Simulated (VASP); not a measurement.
# Ga2Te2O in VASP: notebook

The runs below take Ga2Te2O through single point, relaxation of cell and atoms, with PBE.

All numbers are computed with VASP 6.6.1; they aren't measurements. Logs are shortened: lines on timing, memory, paths and dates and some standing lists are left out, and cuts for length are marked.

### 1 The cell of the first run

Symmetry: Imm2, No. 44, orthorhombic system. The conventional cell has a = 4.237 Å, b = 11.589 Å, c = 5.795 Å, α = 90.00°, β = 90.00°, γ = 90.00°. Within 2.4 Å of Ga (site symmetry m) lie 1 O at 1.82 Å. Within 3.8 Å of Te (site symmetry m) lie 3 Ga at 2.66 to 2.71 Å and 1 Te at 3.62 Å and 2 O at 3.75 Å. Within 2.4 Å of O (site symmetry mm2) lie 2 Ga at 1.82 Å.

### 2 Single point, PBE (atoms taken out)

INCAR

```
PREC = Accurate
ENCUT = 520
EDIFF = 1E-7
ISMEAR = 0
SIGMA = 0.15
LREAL = F
LASPH = T
NELM = 100
ALGO = Normal
ISIF = 2
LWAVE = F
LCHARG = F
GGA = PE
NBANDS = 30
```

KPOINTS

```
regular mesh
0
Gamma
  4 4 4
```

POSCAR

```
Ga2Te2O
1.0
   -2.1183822033      5.7947031733      2.8973360554
    2.1183822033     -5.7947031733      2.8973360554
    2.1183822033      5.7947031733     -2.8973360554
Ga Te O
2 2 1
Direct
    0.3879942365      0.0280332684      0.3599609680
    0.6680723004      0.0280332684      0.6400390320
    0.3933478130      0.2372166986      0.1561311143
    0.0810855843      0.2372166986      0.8438688857
    0.6695000658      0.1695000658      0.5000000000
```

Potentials or basis: VASP PAW PBE potentials, release 64 (Ga_d, Te, O).

Launch:

```sh
$ cat potpaw_PBE.64/Ga_d/POTCAR potpaw_PBE.64/Te/POTCAR potpaw_PBE.64/O/POTCAR > POTCAR
$ mpirun -np 1 vasp_std > vasp.out
```

OUTCAR:

```text
PREC = Accurate
   ENCUT = 520
   EDIFF = 1E-7
   ISMEAR = 0
   LREAL = F
   LASPH = T
   NELM = 100
   ISIF = 2
   GGA = PE

 ion  position               nearest neighbor table
   1  0.388  0.028  0.360-   5 1.82   3 2.66   4 2.71   4 2.71
   2  0.668  0.028  0.640-   5 1.82   4 2.66   3 2.71   3 2.71
   3  0.393  0.237  0.156-   1 2.66   2 2.71   2 2.71   4 3.62
   4  0.081  0.237  0.844-   2 2.66   1 2.71   1 2.71   3 3.62
   5  0.670  0.170  0.500-   1 1.82   2 1.82

  LATTYP: Found a body centered orthorhombic cell.
 ALAT       =     4.2367644066
 B/A-ratio  =     1.3677116674
 C/A-ratio  =     2.7354379981

  Lattice vectors:

 A1 = (  -2.1183822033,   5.7947031733,  -2.8973360554)
 A2 = (   2.1183822033,   5.7947031733,   2.8973360554)
 A3 = (   2.1183822033,  -5.7947031733,  -2.8973360554)

Analysis of symmetry for initial positions (statically):
=====================================================================
 Subroutine PRICEL returns:
 Original cell was already a primitive cell.

 Routine SETGRP: Setting up the symmetry group for a
 body centered orthorhombic supercell.

 Subroutine GETGRP returns: Found  4 space group operations
 (whereof  4 operations were pure point group operations)
 out of a pool of  8 trial point group operations.

The static configuration has the point symmetry C_2v.

Analysis of symmetry for dynamics (positions and initial velocities):
=====================================================================
 Subroutine PRICEL returns:
 Original cell was already a primitive cell.

 Routine SETGRP: Setting up the symmetry group for a
 body centered orthorhombic supercell.

 Subroutine GETGRP returns: Found  4 space group operations
 (whereof  4 operations were pure point group operations)
 out of a pool of  8 trial point group operations.

The dynamic configuration has the point symmetry C_2v.

 Subroutine INISYM returns: Found  4 space group operations
 (whereof  4 operations are pure point group operations),
 and found     1 'primitive' translations

----------------------------------------------------------------------------------------

                                     Primitive cell

  volume of cell :     142.2638

  direct lattice vectors                    reciprocal lattice vectors
    -2.118382203  5.794703173  2.897336055     0.000000000  0.086285697  0.172572318
     2.118382203 -5.794703173  2.897336055     0.236029173  0.000000000  0.172572318
     2.118382203  5.794703173 -2.897336055     0.236029173  0.086285697  0.000000000

  length of vectors
     6.816207468  6.816207468  6.816207468     0.192941511  0.292388399  0.251306570

  position of ions in fractional coordinates (direct lattice)
     0.387994236  0.028033268  0.359960968
     0.668072300  0.028033268  0.640039032
     0.393347813  0.237216699  0.156131114
     0.081085584  0.237216699  0.843868886
     0.669500066  0.169500066  0.500000000

  ion indices of the primitive-cell ions
   primitive index   ion index
                 1           1
                 2           2
                 3           3
                 4           4
                 5           5

----------------------------------------------------------------------------------------

 KPOINTS: regular mesh

Automatic generation of k-mesh.
 Grid dimensions read from file:
 generate k-points for:    4    4    4

 Generating k-lattice:

  Cartesian coordinates                     Fractional coordinates (reciprocal lattice)
     0.000000000  0.021571424  0.043143080     0.250000000  0.000000000  0.000000000
     0.059007293  0.000000000  0.043143080     0.000000000  0.250000000  0.000000000
     0.059007293  0.021571424  0.000000000     0.000000000  0.000000000  0.250000000

  Length of vectors
     0.048235378  0.073097100  0.062826642

  Shift w.r.t. Gamma in fractional coordinates (k-lattice)
     0.000000000  0.000000000  0.000000000

 Subroutine IBZKPT returns following result:
 ===========================================

 Found     18 irreducible k-points:

 Following reciprocal coordinates:
            Coordinates               Weight
  0.000000  0.000000  0.000000      1.000000
  0.250000  0.000000 -0.000000      4.000000
  0.500000  0.000000 -0.000000      2.000000
  0.000000  0.250000 -0.000000      4.000000
  0.250000  0.250000 -0.000000      8.000000
  0.500000  0.250000 -0.000000      8.000000
[... 10 lines left out ...]
 -0.250000 -0.250000  0.250000      2.000000
  0.500000  0.500000  0.500000      1.000000
   k-points           NKPTS =     18   k-points in BZ     NKDIM =     18   number of bands    NBANDS=     30
   number of dos      NEDOS =    301   number of ions     NIONS =      5
   total plane-waves  NPLWV = 157464
   dimension x,y,z NGX =    54 NGY =   54 NGZ =   54
   dimension x,y,z NGXF=   108 NGYF=  108 NGZF=  108
   ions per type =               2   2   1
   NGX,Y,Z   is equivalent  to a cutoff of  13.17, 13.17, 13.17 a.u.
   NGXF,Y,Z  is equivalent  to a cutoff of  26.34, 26.34, 26.34 a.u.
 SYSTEM =  unknown system
   PREC   = accura    normal or accurate (medium, high low for compatibility)
   ISTART =      0    job   : 0-new  1-cont  2-samecut
   ICHARG =      2    charge: 1-file 2-atom 10-const
   ISPIN  =      1    spin polarized calculation?
   LNONCOLLINEAR =      F non collinear calculations
   LSORBIT =      F    spin-orbit coupling
   LASPH  =      T    aspherical Exc in radial PAW
   ENCUT  =  520.0 eV  38.22 Ry    6.18 a.u.  12.67 12.67 12.67*2*pi/ulx,y,z
   NELM   =    100;   NELMIN=  2; NELMDL= -5     # of ELM steps
   EDIFF  = 0.1E-06   stopping-criterion for ELM
   LREAL  =      F    real-space projection
   EDIFFG = 0.1E-05   stopping-criterion for IOM
   NSW    =      0    number of steps for IOM
   IBRION =     -1    ionic relax: 0-MD 1-quasi-New 2-CG
   NFREE  =      0    steps in history (QN), initial steepest desc. (CG)
   ISIF   =      2    stress and relaxation
   ISYM   =      2    0-nonsym 1-usesym 2-fastsym
   POTIM  = 0.5000    time-step for ionic-motion
   TEBEG  =    0.0;   TEEND  =   0.0 temperature during run
   PSTRESS=    0.0 pullay stress
   NELECT =      44.0000    total number of electrons
   NUPDOWN=      -1.0000    fix difference up-down
   EMIN   =  10.00;   EMAX   =-10.00  energy-range for DOS
   EFERMI =   0.00;   METHOD = LEGACY
   ISMEAR =     0;   SIGMA  =   0.15  broadening in eV -4-tet -1-fermi 0-gaus
   EFERMI_NEDOS =   21; number of points for ismear=-14 and -15
   IALGO  =     38    algorithm
   IMIX   =      4    mixing-type and parameters
     AMIX     =   0.40;   BMIX     =  1.00
     AMIX_MAG =   1.60;   BMIX_MAG =  1.00
  volume/ion in A,a.u.               =      28.45       192.01
  Fermi-wavevector in a.u.,A,eV,Ry     =   1.107119  2.092151 16.676828  1.225712
  Thomas-Fermi vector in A             =   2.243629
   LORBIT       =      0    0 simple, 1 ext, 2 COOP (PROOUT), +10 PAW based schemes
   GGA     = PE    functional components
   LHFCALC =     F    Hartree Fock is set to
   AEXX    =    0.0000 exact exchange contribution
   IVDW    =     0    specifies the selected vdW correction
   LEPSILON=     F    determine dielectric tensor
   LRPA    =     F    only Hartree local field effects (RPA)
 non-spin polarized calculation
 Gauss-broadening in eV      SIGMA  =   0.15
  energy-cutoff  :      520.00
  volume of cell :      142.26
 maximum number of plane-waves:      3852
 NGX is ok and might be reduce to    54
   NGX = 25   NGY = 25   NGZ = 25

 number of electron      44.0000001 magnetization

 Free energy of the ion-electron system (eV)
  ---------------------------------------------------
  ext. energy  EPLUGINS =         0.00000000
  ---------------------------------------------------
  free energy    TOTEN  =       -20.46048275 eV

  energy without entropy =      -20.46048275  energy(sigma->0) =      -20.46048275

 E-fermi :   3.1897     XC(G=0):  -8.4494

 val. band max:        2.4643619893   @ k =  -0.2500  -0.2500   0.2500
 cond. band min:       3.8926738153   @ k =   0.0000   0.0000   0.0000
 fundamental gap:      1.4283118261
 Fermi energy:         3.1897150642

 k-point     1 :       0.0000    0.0000    0.0000
  band No.  band energies     occupation
      1     -15.4431      2.00000
      2     -11.8273      2.00000
      3     -11.7765      2.00000
      4     -11.7637      2.00000
      5     -11.7554      2.00000
      6     -11.7490      2.00000
[... 22 lines left out ...]
     29       9.1216      0.00000
     30       9.5345      0.00000

 k-point     2 :       0.2500    0.0000   -0.0000
  band No.  band energies     occupation
      1     -15.4418      2.00000
      2     -11.8274      2.00000
      3     -11.7764      2.00000
      4     -11.7621      2.00000
      5     -11.7577      2.00000
      6     -11.7510      2.00000
[... 22 lines left out ...]
     29       8.8508      0.00000
     30       9.5158      0.00000

 k-point     3 :       0.5000    0.0000   -0.0000
  band No.  band energies     occupation
      1     -15.4404      2.00000
      2     -11.8275      2.00000
      3     -11.7764      2.00000
      4     -11.7598      2.00000
      5     -11.7592      2.00000
      6     -11.7543      2.00000
[... 22 lines left out ...]
     29       8.9240      0.00000
     30      10.0223      0.00000

 k-point     4 :       0.0000    0.2500   -0.0000
  band No.  band energies     occupation
      1     -15.4354      2.00000
      2     -11.8242      2.00000
      3     -11.7856      2.00000
      4     -11.7844      2.00000
      5     -11.7531      2.00000
      6     -11.7427      2.00000
[... 418 lines left out ...]
     29       8.8284      0.00000
     30       9.9235      0.00000

 k-point    17 :      -0.2500   -0.2500    0.2500
  band No.  band energies     occupation
      1     -15.4404      2.00000
      2     -11.8273      2.00000
      3     -11.7778      2.00000
      4     -11.7593      2.00000
      5     -11.7589      2.00000
      6     -11.7542      2.00000
[... 22 lines left out ...]
     29       8.3726      0.00000
     30      10.1338      0.00000

 k-point    18 :       0.5000    0.5000    0.5000
  band No.  band energies     occupation
      1     -15.4395      2.00000
      2     -11.8262      2.00000
      3     -11.7992      2.00000
      4     -11.7586      2.00000
      5     -11.7539      2.00000
      6     -11.7433      2.00000
[... 22 lines left out ...]
     29       9.5849      0.00000
     30       9.7687      0.00000

------------------------ aborting loop because EDIFF is reached ----------------------------------------

  FORCE on cell =-STRESS in cart. coord.  units (eV):
  Direction    XX          YY          ZZ          XY          YZ          ZX
  --------------------------------------------------------------------------------------
  -------------------------------------------------------------------------------------
  Total        0.1191832      0.2547730      0.2980989      0.0000000      0.0000000      0.0000000
  in kB        1.3422437      2.8692581      3.3571947      0.0000000      0.0000000      0.0000000
  external PRESSURE =       2.5228989 kB  Pullay stress =       0.0000000 kB

 VOLUME and BASIS-vectors are now :
 -----------------------------------------------------------------------------
  energy-cutoff  :      520.00
  volume of cell :      142.26
      direct lattice vectors                 reciprocal lattice vectors
    -2.118382203  5.794703173  2.897336055     0.000000000  0.086285697  0.172572318
     2.118382203 -5.794703173  2.897336055     0.236029173  0.000000000  0.172572318
     2.118382203  5.794703173 -2.897336055     0.236029173  0.086285697  0.000000000

 POSITION                                       TOTAL-FORCE (eV/Angst)
 -----------------------------------------------------------------------------------
     -0.00000      4.17173      0.16244         0.000000     -0.036974     -0.015927
      0.00000      7.41767      0.16244         0.000000      0.036974     -0.015927
     -0.00000      1.80947      1.37459         0.000000     -0.014855     -0.002082
      2.11838      3.98524     -1.52274        -0.000000      0.014855     -0.002082
      0.00000      5.79470      0.98220        -0.000000      0.000000      0.036017
 -----------------------------------------------------------------------------------
    total drift:                               -0.000000     -0.000000     -0.000687

  FREE ENERGIE OF THE ION-ELECTRON SYSTEM (eV)
  ---------------------------------------------------
  free  energy   TOTEN  =       -20.4604827451 eV

  energy  without entropy=      -20.4604827451  energy(sigma->0) =      -20.46048275
```

Wall time 2.8 min (1 thread of AMD EPYC 7R43 (Zen 3), shared host); peak memory 0.38 GiB.

What came out:

```
Free energy            : -20.4605 eV
Pressure               : 0.3 GPa
Largest force          : 0.040 eV/Å
Band gap on the k mesh : 1.43 eV (least direct gap 1.59 eV)
```

Forces on the atoms (eV/Å):
```
Ga   0.000 -0.037 -0.016
Ga   0.000  0.037 -0.016
Te   0.000 -0.015 -0.002
Te   0.000  0.015 -0.002
O    0.000  0.000  0.036
```

Caveat: the cell differs from its parent crystal (atoms taken out); spin-orbit coupling is left out, which moves the levels of the heavy elements. A k mesh can miss the band edges.

### 3 Single point, PBE

INCAR

```
SYSTEM = Ga2Te2O
PREC = Accurate
ENCUT = 520
EDIFF = 1E-7
ISMEAR = 0
SIGMA = 0.1
LREAL = .False.
LASPH = .True.
NELM = 60
ALGO = Normal
ISIF = 2
LWAVE = .False.
LCHARG = .True.
GGA = PE
LELF = .True.
LVHAR = .True.
NBANDS = 55
```

KPOINTS

```
regular mesh
0
Gamma
  2 2 2
  0 0 0
```

POSCAR

```
Ga2Te2O
1.0
   -2.1040092530     -5.7773281852      2.9821615654
   -2.1040092530      5.7773281852      2.9821615654
   -4.2080185060      0.0000000000     -5.9643231307
Ga Te O
4 4 2
Direct
    0.6542107310      0.3723713245      0.9867089722
    0.1542107310      0.8723713245      0.4867089722
    0.3723713245      0.6542107310      0.9867089722
    0.8723713245      0.1542107310      0.4867089722
    0.9636285234      0.2786013198      0.8788850784
    0.4636285234      0.7786013198      0.3788850784
    0.2786013198      0.9636285234      0.8788850784
    0.7786013198      0.4636285234      0.3788850784
    0.5811881013      0.5811881013      0.9188118987
    0.0811881013      0.0811881013      0.4188118987
```

Potentials or basis: VASP PAW PBE potentials, release 64 (Ga_d, Te, O).

Launch:

```sh
$ cat potpaw_PBE.64/Ga_d/POTCAR potpaw_PBE.64/Te/POTCAR potpaw_PBE.64/O/POTCAR > POTCAR
$ mpirun -np 1 vasp_std > vasp.out
```

OUTCAR:

```text
SYSTEM = Ga2Te2O
   PREC = Accurate
   ENCUT = 520
   EDIFF = 1E-7
   ISMEAR = 0
   LREAL = .False.
   LASPH = .True.
   NELM = 60
   ISIF = 2
   GGA = PE

 ion  position               nearest neighbor table
   1  0.654  0.372  0.987-   9 1.82   5 2.66   7 2.71   8 2.71
   2  0.154  0.872  0.487-  10 1.82   6 2.66   8 2.71   7 2.71
   3  0.372  0.654  0.987-   9 1.82   7 2.66   5 2.71   6 2.71
   4  0.872  0.154  0.487-  10 1.82   8 2.66   6 2.71   5 2.71
   5  0.964  0.279  0.879-   1 2.66   3 2.71   4 2.71   7 3.64
   6  0.464  0.779  0.379-   2 2.66   4 2.71   3 2.71   8 3.64
   7  0.279  0.964  0.879-   3 2.66   1 2.71   2 2.71   5 3.64
   8  0.779  0.464  0.379-   4 2.66   2 2.71   1 2.71   6 3.64
   9  0.581  0.581  0.919-   1 1.82   3 1.82
  10  0.081  0.081  0.419-   2 1.82   4 1.82

  LATTYP: Found a base centered monoclinic cell.
 ALAT       =     7.2993540917
 B/A-ratio  =     1.5829697019
 C/A-ratio  =     1.0000000000
 COS(beta)  =    -0.3353141794

  Lattice vectors:

 A1 = (  -2.1040092530,  -5.7773281852,   2.9821615654)
 A2 = (  -2.1040092530,   5.7773281852,   2.9821615654)
[... 198 lines left out ...]
      2     -15.5624      2.00000
      3     -11.9848      2.00000
      4     -11.9792      2.00000
      5     -11.9666      2.00000
      6     -11.9525      2.00000
[... 337 lines left out ...]
     54       7.3049      0.00000
     55       8.2545      0.00000

------------------------ aborting loop because EDIFF is reached ----------------------------------------

  FORCE on cell =-STRESS in cart. coord.  units (eV):
  Direction    XX          YY          ZZ          XY          YZ          ZX
  --------------------------------------------------------------------------------------
  -------------------------------------------------------------------------------------
  Total        0.7012366      0.1898056      0.0998461      0.0000000      0.0000000     -0.1023900
  in kB        3.8741758      1.0486335      0.5516274      0.0000000      0.0000000     -0.5656817
  external PRESSURE =       1.8248122 kB  Pullay stress =       0.0000000 kB

 VOLUME and BASIS-vectors are now :
 -----------------------------------------------------------------------------
  energy-cutoff  :      520.00
  volume of cell :      290.00
      direct lattice vectors                 reciprocal lattice vectors
    -2.104009253 -5.777328185  2.982161565    -0.118820770 -0.086545196  0.083831809
    -2.104009253  5.777328185  2.982161565    -0.118820770  0.086545196  0.083831809
    -4.208018506  0.000000000 -5.964323131    -0.118820770  0.000000000 -0.083831809

 POSITION                                       TOTAL-FORCE (eV/Angst)
 -----------------------------------------------------------------------------------
     -6.31203     -1.62828     -2.82362        -0.004087     -0.039080      0.013774
     -4.20802      4.14905      0.15854        -0.004087     -0.039080      0.013774
     -6.31203      1.62828     -2.82362        -0.004087      0.039080      0.013774
     -4.20802     -4.14905      0.15854        -0.004087      0.039080      0.013774
     -6.31203     -3.95763     -1.53742         0.013613      0.063207     -0.016458
     -4.20802      1.81970      1.44474         0.013613      0.063207     -0.016458
     -6.31203      3.95763     -1.53742         0.013613     -0.063207     -0.016458
     -4.20802     -1.81970      1.44474         0.013613     -0.063207     -0.016458
     -6.31203      0.00000     -2.01370        -0.019052      0.000000      0.005369
     -2.10401      0.00000     -2.01370        -0.019052      0.000000      0.005369
 -----------------------------------------------------------------------------------
    total drift:                               -0.001065      0.000000     -0.000980

  FREE ENERGIE OF THE ION-ELECTRON SYSTEM (eV)
  ---------------------------------------------------
  free  energy   TOTEN  =       -40.8552983383 eV

  energy  without entropy=      -40.8552983383  energy(sigma->0) =      -40.85529834
```

Run time: 2.7 min. Hardware: 1 thread of AMD EPYC 7R43 (Zen 3), shared host; peak memory 0.39 GiB.

Results:

| Quantity | Value |
| --- | --- |
| Free energy | -40.8553 eV |
| Pressure | 0.2 GPa |
| Largest force | 0.067 eV/Å |
| Band gap on the k mesh | 1.49 eV |

Forces on the atoms (eV/Å):
```
Ga  -0.004 -0.039  0.014
Ga  -0.004 -0.039  0.014
Ga  -0.004  0.039  0.014
Ga  -0.004  0.039  0.014
Te   0.014  0.063 -0.016
Te   0.014  0.063 -0.016
Te   0.014 -0.063 -0.016
Te   0.014 -0.063 -0.016
O   -0.019  0.000  0.005
O   -0.019  0.000  0.005
```

Stress tensor (GPa, compression positive):
```
 0.39  0.00 -0.06
 0.00  0.10  0.00
-0.06  0.00  0.06
```

Levels at points of the mesh, in eV from the valence-band top:
| k point | band 42 | band 43 | band 44 | band 45 | band 46 | band 47 |
| --- | --- | --- | --- | --- | --- | --- |
| (0.00, 0.00, 0.00) | -0.48 | -0.21 | -0.10 | 1.49 | 1.98 | 3.00 |
| (0.50, 0.00, 0.00) | -0.71 | -0.30 | -0.30 | 2.68 | 2.68 | 3.19 |
| (0.50, 0.50, 0.00) | -0.60 | -0.49 | -0.08 | 1.98 | 2.17 | 2.60 |
| (0.00, 0.00, 0.50) | -0.48 | -0.01 | -0.01 | 1.93 | 1.93 | 3.71 |
| (0.50, 0.00, 0.50) | -0.50 | -0.31 | 0.00 | 2.15 | 2.28 | 2.75 |
| (0.50, 0.50, 0.50) | -1.05 | -0.30 | -0.30 | 2.38 | 2.38 | 3.18 |

Caveat: the k points lie up to 0.53 Å⁻¹ apart; spin-orbit coupling is left out, which moves the levels of the heavy elements. A k mesh can miss the band edges.

(Part 1 of 2 ends here.)
